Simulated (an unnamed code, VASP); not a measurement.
## Two plane-wave programs on V

```
CELL_PARAMETERS angstrom
-1.46365 1.46365 1.46365
1.46365 -1.46365 1.46365
1.46365 1.46365 -1.46365
ATOMIC_POSITIONS crystal
V 0.00000 0.00000 0.00000
```

Alike in both runs: task single point; functional LDA; k mesh 15 × 15 × 15; no spin polarisation.

|  | VASP | unnamed code |
| --- | --- | --- |
| version | VASP 6.6.1 | unnamed code |
| potentials or method | VASP PAW LDA potentials, release 64 (V_sv), cutoff 520 eV | plane waves (420 eV) with PAW, scalar-relativistic |
| occupations | methfessel-paxton of order 1, width 0.1 eV | cold, width 0.1 eV |
| valence electrons in the cell | 13 | 13 |

VASP gave:

| Quantity | Value |
| --- | --- |
| pressure (GPa) | 0.2 |

Question: What did the unnamed code give for the same quantities?

Answer: Pressure (GPa): -0.3.

LDA's correlation is that of Perdew and Zunger in VASP and of Perdew and Wang (1992) in the unnamed code.

How long it took:

- unnamed code: 0.8 s of wall time on 2 threads of an Arm Neoverse V2, started by `dft run input.yaml --threads 2 --pin off --max-ram 5120MiB --backend cpu --events-out ev --progress --plain --runs-dir out`.

Each time is that of a single run on a host shared with other jobs, which can slow it. A run may also have computed things that aren't shown. The unnamed code was a development build. These times show the scale of the cost.
